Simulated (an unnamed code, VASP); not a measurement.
# Two plane-wave programs on Ca

The input INCAR:

```
PREC     = Accurate       # precision mode
ENCUT    = 520            # plane-wave cutoff, eV
EDIFF    = 1E-6           # SCF threshold, eV
ISMEAR   = 0              # smearing method
SIGMA    = 0.15           # smearing width, eV
LREAL    = F              # projectors in reciprocal space
LASPH    = T              # aspherical terms in the spheres
NELM     = 60             # most SCF steps
ALGO     = Fast           # electronic algorithm
ISIF     = 2              # what is computed and relaxed
LWAVE    = F              # write WAVECAR
LCHARG   = F              # write CHGCAR
GGA      = PS             # functional
NBANDS   = 11             # bands
```

File KPOINTS:

```
Automatic mesh
0
Gamma
  18 18 18
```

The input POSCAR:

```
Ca
1.0
    3.4472033558      0.0000000000      0.0000000000
    0.0000000000      3.4299673390      0.0000000000
    0.0000000000      0.0000000000      3.4472033558
Ca
1
Direct
    0.0000000000      0.0000000000      0.0000000000
```

Input for the unnamed code:

```yaml
crystal:
  lattice:
    - [3.4472033558, 0.0, 0.0]
    - [0.0, 3.429967339, 0.0]
    - [0.0, 0.0, 3.4472033558]
  atoms:
    - { symbol: Ca, position: [0.0, 0.0, 0.0] }
basis:
  ecutwfc: 420
kpoints:
  mp_grid: { grid: [18, 18, 18] }
hamiltonian:
  xc: pbesol
scf:
  occupations: { method: gaussian, width: 0.15 }
output:
  forces: true
  stress: true
  eigenvalues: true
```

Change from the starting cell: strain -0.0050 x Voigt [0, 1, 0, 0, 0, 0], atoms carried along.

Alike in both runs: task single point; functional PBEsol; k mesh 18 × 18 × 18; occupations gaussian, width 0.15 eV; no spin polarisation.

```csv
,VASP,unnamed code
version,VASP 6.6.1,unnamed code
potentials or method,"VASP PAW PBE potentials, release 64 (Ca_sv)","scalar-relativistic, plane waves, PAW"
plane-wave cutoff (eV),520,420
valence electrons in the cell,10,10
```

```csv
,VASP,unnamed code,unnamed code less VASP
gap on the k mesh at the Fermi level (eV),none,none,-
pressure (GPa),0.2,0.2,0.00
"traceless stress, the component that is largest in VASP (GPa)",0.20,0.20,-0.001
```

VASP's potentials were made for PBE, not for PBEsol. A gap of «none» marks a metal or a gap that the smearing closes. The functional is the same, so the differences come from potentials, cutoffs and numerics.
